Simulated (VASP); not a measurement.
## Si4S: single point with PBE

Si4S:

```
Si S
1.0
     3.02723   -4.69666    0.00000
     3.02723    4.69666    0.00000
     0.00000    0.00000    5.97432
Si S
8 2
Direct
  0.24907 0.24907 0.50000
  0.75093 0.75093 0.50000
  0.87173 0.12827 0.75000
  0.62702 0.37298 0.75000
  0.24907 0.24907 0.00000
  0.75093 0.75093 0.00000
  0.37298 0.62702 0.25000
  0.12827 0.87173 0.25000
  0.24764 0.75236 0.75000
  0.75236 0.24764 0.25000
```

The cell was generated, and may not be a known phase.

```yaml
Program: VASP 6.6.1
Task: single point
Functional: PBE
Potentials_or_basis: VASP PAW PBE potentials, release 64 (Si, S)
Cutoff: 500 eV
k_mesh: 3 × 3 × 3
Occupations: gaussian, width 0.2 eV
Spin: no spin polarisation
```

The pressure is -0.2 GPa, the largest force is 0.005 eV/Å and the band gap on the k mesh is zero (bands 22 and 23 overlap by 1.17 eV).

Forces on the atoms (eV/Å):
```
Si   0.001  0.000  0.000
Si  -0.001  0.000  0.000
Si   0.000  0.002  0.000
Si   0.000 -0.005  0.000
Si   0.001  0.000  0.000
Si  -0.001  0.000  0.000
Si   0.000  0.005  0.000
Si   0.000 -0.002  0.000
S    0.000 -0.005  0.000
S    0.000  0.005  0.000
```

Stress tensor (GPa, compression positive):
```
-0.23  0.00  0.00
 0.00 -0.13  0.00
 0.00  0.00 -0.10
```

Levels at points of the mesh, in eV from the Fermi level:
| k point | band 18 | band 19 | band 20 | band 21 | band 22 | band 23 | band 24 | band 25 | band 26 | band 27 |
| --- | --- | --- | --- | --- | --- | --- | --- | --- | --- | --- |
| (0.00, 0.00, 0.00) | -2.67 | -2.29 | -2.02 | -0.15 | 0.06 | 0.35 | 1.10 | 2.93 | 3.76 | 3.82 |

Wall time 62 s on 1 thread of Intel Xeon 8481C, on a shared host, peak memory 0.27 GiB.

Caveat: the k points lie up to 0.41 Å⁻¹ apart, too coarse for converged energies and pressures of a metal.
